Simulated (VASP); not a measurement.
# PdSO in VASP: a series of runs, part 2 of 2

VASP 6.6.1.

### Step 4. Single point, LDA

This run uses another cell than the first one, of 91.10 Å³/atom, 1.020 times its volume.

INCAR

```
SYSTEM = PdSO
PREC = Accurate
ENCUT = 520
EDIFF = 1E-6
ISMEAR = 0
SIGMA = 0.01
LREAL = .FALSE.
LASPH = .TRUE.
NELM = 100
ALGO = Normal
ISIF = 2
LWAVE = .FALSE.
LCHARG = .FALSE.
LDIPOL = .TRUE.
IDIPOL = 3
DIPOL = 0.5 0.5 0.309
GGA = CA
NBANDS = 18
```

KPOINTS

```
Automatic mesh
0
G
  12 12 1
  0 0 0
```

POSCAR

```
PdSO
1.0
    3.2895205604      0.0000000000      0.0000000000
   -1.6447602802      2.8488083716      0.0000000000
    0.0000000000      0.0000000000     29.1641312776
Pd O S
1 1 1
Direct
    0.0000000000      0.0000000000      0.3120426449
    0.3333333333      0.6666666667      0.3450121745
    0.6666666667      0.3333333333      0.2687399435
```

Potentials or basis: VASP PAW LDA potentials, release 64 (Pd, O, S).

Started as:

```console
cat potpaw_LDA.64/Pd/POTCAR potpaw_LDA.64/O/POTCAR potpaw_LDA.64/S/POTCAR > POTCAR
mpirun -np 1 vasp_std > vasp.out
```

OUTCAR:

```text
SYSTEM = PdSO
   PREC = Accurate
   ENCUT = 520
   EDIFF = 1E-6
   ISMEAR = 0
   LREAL = .FALSE.
   LASPH = .TRUE.
   NELM = 100
   ISIF = 2
   GGA = CA

 ion  position               nearest neighbor table
   1  0.000  0.000  0.312-   2 2.13   2 2.13   2 2.13   3 2.28   3 2.28   3 2.28
   2  0.333  0.667  0.345-   1 2.13   1 2.13   1 2.13
   3  0.667  0.333  0.269-   1 2.28   1 2.28   1 2.28

  LATTYP: Found a hexagonal cell.
 ALAT       =     3.2895205604
 C/A-ratio  =     8.8657695680

  Lattice vectors:

 A1 = (   3.2895205604,   0.0000000000,   0.0000000000)
 A2 = (  -1.6447602802,   2.8488083716,   0.0000000000)
 A3 = (   0.0000000000,   0.0000000000,  29.1641312776)

Analysis of symmetry for initial positions (statically):
=====================================================================
 Subroutine PRICEL returns:
 Original cell was already a primitive cell.

 Routine SETGRP: Setting up the symmetry group for a
 hexagonal supercell.

 Subroutine GETGRP returns: Found  6 space group operations
 (whereof  6 operations were pure point group operations)
[... 166 lines left out ...]
 fundamental gap:      0.7746149421
 Fermi energy:        -5.1107473958

 k-point     1 :       0.0000    0.0000    0.0000
  band No.  band energies     occupation
      1     -21.9681      2.00000
      2     -18.5553      2.00000
      3     -10.9064      2.00000
      4     -10.9064      2.00000
      5     -10.5415      2.00000
      6      -8.1518      2.00000
[... 376 lines left out ...]
      5      -9.8651      2.00000
      6      -9.0310      2.00000
[... 10 lines left out ...]
     17       5.7168      0.00000
     18       6.2608      0.00000

------------------------ aborting loop because EDIFF is reached ----------------------------------------

 vacuum level on the upper side and lower side of the slab       (xc-potential included)         1.051        -1.161

  FORCE on cell =-STRESS in cart. coord.  units (eV):
  Direction    XX          YY          ZZ          XY          YZ          ZX
  --------------------------------------------------------------------------------------
  -------------------------------------------------------------------------------------
  Total       -1.7500563     -1.7500563     -1.2497413      0.0000000      0.0000000     -0.0000000
  in kB      -10.2592997    -10.2592997     -7.3263188      0.0000000      0.0000000     -0.0000000
  external PRESSURE =      -9.2816394 kB  Pullay stress =       0.0000000 kB

 VOLUME and BASIS-vectors are now :
 -----------------------------------------------------------------------------
  energy-cutoff  :      520.00
  volume of cell :      273.30
      direct lattice vectors                 reciprocal lattice vectors
     3.289520560  0.000000000  0.000000000     0.303995668  0.175511981  0.000000000
    -1.644760280  2.848808372  0.000000000     0.000000000  0.351023961  0.000000000
     0.000000000  0.000000000 29.164131278     0.000000000  0.000000000  0.034288695

 POSITION                                       TOTAL-FORCE (eV/Angst)
 -----------------------------------------------------------------------------------
      0.00000      0.00000      9.10045         0.000000     -0.000000     -0.180821
     -0.00000      1.89921     10.06198        -0.000000      0.000000     -0.445158
      1.64476      0.94960      7.83757         0.000000     -0.000000      0.625979
 -----------------------------------------------------------------------------------
    total drift:                                0.000000     -0.000000      0.000378

  FREE ENERGIE OF THE ION-ELECTRON SYSTEM (eV)
  ---------------------------------------------------
  free  energy   TOTEN  =       -17.3855982181 eV

  energy  without entropy=      -17.3855982181  energy(sigma->0) =      -17.38559822

 vacuum level on the upper side and lower side of the slab         3.034         0.721
```

OSZICAR:

```text
N       E                     dE             d eps       ncg     rms          rms(c)
DAV:   1     0.185924088797E+03    0.18592E+03   -0.76454E+03   684   0.886E+02
DAV:   2     0.293943504676E+01   -0.18298E+03   -0.17102E+03   990   0.190E+02
DAV:   3    -0.202761604291E+02   -0.23216E+02   -0.22869E+02   784   0.833E+01
[... 17 lines left out ...]
DAV:  21    -0.173855927003E+02   -0.61684E-05   -0.22392E-07   662   0.274E-03    0.978E-04
DAV:  22    -0.173855955867E+02   -0.28864E-05   -0.10230E-07   660   0.126E-03    0.583E-04
DAV:  23    -0.173855968968E+02   -0.13101E-05   -0.24523E-08   716   0.134E-03    0.263E-04
DAV:  24    -0.173855980116E+02   -0.11148E-05   -0.22042E-08   630   0.740E-04    0.399E-04
DAV:  25    -0.173855982181E+02   -0.20653E-06   -0.56034E-09   682   0.343E-04
   1 F= -.17385598E+02 E0= -.17385598E+02  d E =-.111590E-19
```

stdout:

```text
POSCAR found type information on POSCAR PdO S
 POSCAR found :  3 types and       3 ions
 scaLAPACK will be used
 LDA part: xc-table for (Slater(with rela. corr.)+CA(PZ))
 , standard interpolation
 POSCAR, INCAR and KPOINTS ok, starting setup
 FFT: planning ... GRIDC
 FFT: planning ... GRID_SOFT
 FFT: planning ... GRID
 WAVECAR not read
 entering main loop
```

Run time: 73 s. Hardware: 1 thread of Intel Xeon 6975P-C (Granite Rapids), shared host; peak memory 0.33 GiB.

What came out:

- Free energy: -17.3856 eV
- Largest force: 0.626 eV/Å
- Band gap on the k mesh: 0.77 eV, indirect (least direct gap 1.28 eV)

Forces on the atoms (eV/Å):
```
Pd   0.000  0.000 -0.181
O    0.000  0.000 -0.445
S    0.000  0.000  0.626
```

### Step 5. Single point, PBEsol

This run uses another cell than the first one, of 90.79 Å³/atom, 1.017 times its volume.

INCAR

```
PREC = Accurate
ENCUT = 520
EDIFF = 1E-6
ISMEAR = -1
SIGMA = 0.02
LREAL = F
LASPH = T
NELM = 100
ALGO = Normal
ISIF = 2
LWAVE = F
LCHARG = F
LDIPOL = T
IDIPOL = 3
DIPOL = 0.5 0.5 0.309
GGA = PS
NBANDS = 18
```

KPOINTS

```
regular mesh
0
Gamma
  12 12 1
```

POSCAR

```
PdSO
1.0
    3.2839294099      0.0000000000      0.0000000000
   -1.6419647049      2.8439662932      0.0000000000
    0.0000000000      0.0000000000     29.1641312776
Pd O S
1 1 1
Direct
    0.0000000000      0.0000000000      0.3118606704
    0.3333333333      0.6666666667      0.3446055977
    0.6666666667      0.3333333333      0.2693284948
```

Potentials or basis: VASP PAW PBE potentials, release 64 (Pd, O, S).

Started as:

```console
cat potpaw_PBE.64/Pd/POTCAR potpaw_PBE.64/O/POTCAR potpaw_PBE.64/S/POTCAR > POTCAR
mpirun -np 1 vasp_std > vasp.out
```

Run time: 1.7 min. Hardware: 1 thread of Intel Xeon 6975P-C (Granite Rapids), shared host; peak memory 0.38 GiB.

Results (log left out):

```yaml
Free_energy: -16.1997 eV
Largest_force: 0.008 eV/Å
Band_gap_on_the_k_mesh: 0.84 eV, indirect (least direct gap 1.36 eV)
```

Forces on the atoms (eV/Å):
```
Pd   0.000  0.000 -0.002
O    0.000  0.000 -0.006
S    0.000  0.000  0.008
```

Levels at points of the mesh, in eV from the valence-band top:
| k point | band 7 | band 8 | band 9 | band 10 | band 11 | band 12 | band 13 | band 14 | band 15 | band 16 |
| --- | --- | --- | --- | --- | --- | --- | --- | --- | --- | --- |
| (0.00, 0.00, 0.00) | -3.03 | -1.45 | -0.59 | -0.59 | -0.29 | 2.85 | 2.85 | 5.18 | 5.98 | 6.50 |
| (0.50, 0.00, 0.00) | -2.56 | -2.54 | -1.94 | -1.71 | -0.96 | 2.00 | 2.51 | 6.84 | 7.49 | 9.69 |

Caveat: the PAW data sets were made with another functional, which shifts forces and pressure a little.

### Step 6. Single point, PBE

This run uses another cell than the first one, of 93.33 Å³/atom, 1.045 times its volume.

INCAR

```
  ALGO = Normal
  DIPOL = 0.5 0.5 0.309
  EDIFF = 1E-7
  ENCUT = 520
  GGA = PE
  IDIPOL = 3
  ISIF = 2
  ISMEAR = -1
  LASPH = True
  LCHARG = False
  LDIPOL = True
  LREAL = False
  LWAVE = False
  NBANDS = 18
  NELM = 100
  PREC = Accurate
  SIGMA = 0.02
```

KPOINTS

```
k-points
0
Gamma
  12 12 1
```

POSCAR

```
PdSO
1.0
    3.3295148503      0.0000000000      0.0000000000
   -1.6647574251      2.8834444426      0.0000000000
    0.0000000000      0.0000000000     29.1641312776
Pd O S
1 1 1
Direct
    0.0000000000      0.0000000000      0.3118369550
    0.3333333333      0.6666666667      0.3449459640
    0.6666666667      0.3333333333      0.2690118439
```

Potentials or basis: VASP PAW PBE potentials, release 64 (Pd, O, S).

Started as:

```console
cat potpaw_PBE.64/Pd/POTCAR potpaw_PBE.64/O/POTCAR potpaw_PBE.64/S/POTCAR > POTCAR
mpirun -np 1 vasp_std > vasp.out
```

Wall time 2.7 min (1 thread of Intel Xeon 6975P-C (Granite Rapids), shared host); peak memory 0.48 GiB.

It converged, with:

```yaml
Free_energy: -14.8266 eV
Largest_force: 0.021 eV/Å
Band_gap_on_the_k_mesh: 0.87 eV, indirect (least direct gap 1.32 eV)
```

Forces on the atoms (eV/Å):
```
Pd   0.000  0.000 -0.017
O    0.000  0.000 -0.005
S    0.000  0.000  0.021
```

Levels at points of the mesh, in eV from the valence-band top:
```
           k point  band 9  band 10  band 11  band 12  band 13  band 14
(0.00, 0.00, 0.00)   -0.56    -0.56    -0.27     2.70     2.70     5.14
(0.50, 0.00, 0.00)   -1.84    -1.65    -0.89     1.87     2.39     6.88
```

### Step 7. The runs side by side

```csv
level,potentials or basis,cell,smearing,gap on the mesh (eV),largest force (eV/Å)
LDA,"VASP PAW LDA potentials, release 64 (Pd, O, S)","a = 3.256, b = 3.256, c = 29.164 Å, angles 90.0, 90.0, 120.0°, 3 atoms",fermi-dirac 0.02 eV,0.81,0.01
PBE,"VASP PAW PBE potentials, release 64 (Pd, O, S)","a = 3.290, b = 3.290, c = 29.164 Å, angles 90.0, 90.0, 120.0°, 3 atoms",fermi-dirac 0.02 eV,0.83,0.27
LDA,"VASP PAW LDA potentials, release 64 (Pd, O, S)","a = 3.290, b = 3.290, c = 29.164 Å, angles 90.0, 90.0, 120.0°, 3 atoms",gaussian 0.01 eV,0.77,0.63
PBEsol,"VASP PAW PBE potentials, release 64 (Pd, O, S)","a = 3.284, b = 3.284, c = 29.164 Å, angles 90.0, 90.0, 120.0°, 3 atoms",fermi-dirac 0.02 eV,0.84,0.01
PBE,"VASP PAW PBE potentials, release 64 (Pd, O, S)","a = 3.330, b = 3.330, c = 29.164 Å, angles 90.0, 90.0, 120.0°, 3 atoms",fermi-dirac 0.02 eV,0.87,0.02
```

Alike in all rows: task single point; no spin polarisation; k mesh 12 × 12 × 1; cutoff (eV) 520.

Caveats: the PAW data sets were made with another functional, which shifts forces and pressure a little (some runs).

Absolute energies hang on the potentials; compare differences alone.
